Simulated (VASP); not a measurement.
Write the native input for VASP 6.6.1 that does the following.

| Property | Result |
| --- | --- |
| Task | single point |
| Functional | PBE |
| Potentials or basis | VASP PAW PBE potentials, release 64 (Pt, Se) |
| Cutoff | 520 eV |
| k mesh | 6 × 6 × 1 |
| Occupations | gaussian, width 0.1 eV |
| Spin | no spin polarisation |
| Dipole correction | yes |
| Further INCAR settings | ALGO = Normal; EDIFF = 1e-07; NBANDS = 18 |

The structure of PtSe2 lies in POSCAR:

```
PtSe2
1.0
    2.9866648500      0.0000000000      0.0000000000
   -1.4933324300      2.5865277700      0.0000000000
    0.0000000000      0.0000000000     18.0000000000
Pt Se
1 2
Direct
    0.6666666700      0.3333333300      0.5000000000
    0.3333333300      0.6666666700      0.5843816600
    0.3333333300      0.6666666700      0.4156183400
```

These files were run (other wordings do the same):

INCAR

```
ALGO     = Normal         # electronic algorithm
DIPOL    = 0.5 0.5 0.500
EDIFF    = 1E-7           # SCF threshold, eV
ENCUT    = 520            # plane-wave cutoff, eV
GGA      = PE             # functional
IDIPOL   = 3            
ISIF     = 2              # what is computed and relaxed
ISMEAR   = 0              # smearing method
LASPH    = T              # aspherical terms in the spheres
LCHARG   = F              # write CHGCAR
LDIPOL   = T            
LREAL    = F              # projectors in reciprocal space
LWAVE    = F              # write WAVECAR
NBANDS   = 18             # bands
NELM     = 80             # most SCF steps
PREC     = Accurate       # precision mode
SIGMA    = 0.1            # smearing width, eV
```

KPOINTS

```
k-points
0
Gamma
  6 6 1
```

Potentials or basis: VASP PAW PBE potentials, release 64 (Pt, Se).

Command:

```console
$ cat potpaw_PBE.64/Pt/POTCAR potpaw_PBE.64/Se/POTCAR > POTCAR
$ mpirun -np 1 vasp_std > vasp.out
```

Results of the run:

```yaml
Largest_force: 7.750 eV/Å
Band_gap_on_the_k_mesh: zero (band 11 reaches 2.64 eV, above the bottom of band 12 at 0.24 eV)
```

Caveat: the k points lie up to 0.40 Å⁻¹ apart; spin-orbit coupling is left out, which moves the levels of the heavy elements.

Wall time 30 s on 1 thread of Intel(R) Xeon(R) Platinum 8259CL CPU @ 2.50GHz (Skylake/Cascade Lake), on a shared host, peak memory 0.26 GiB.
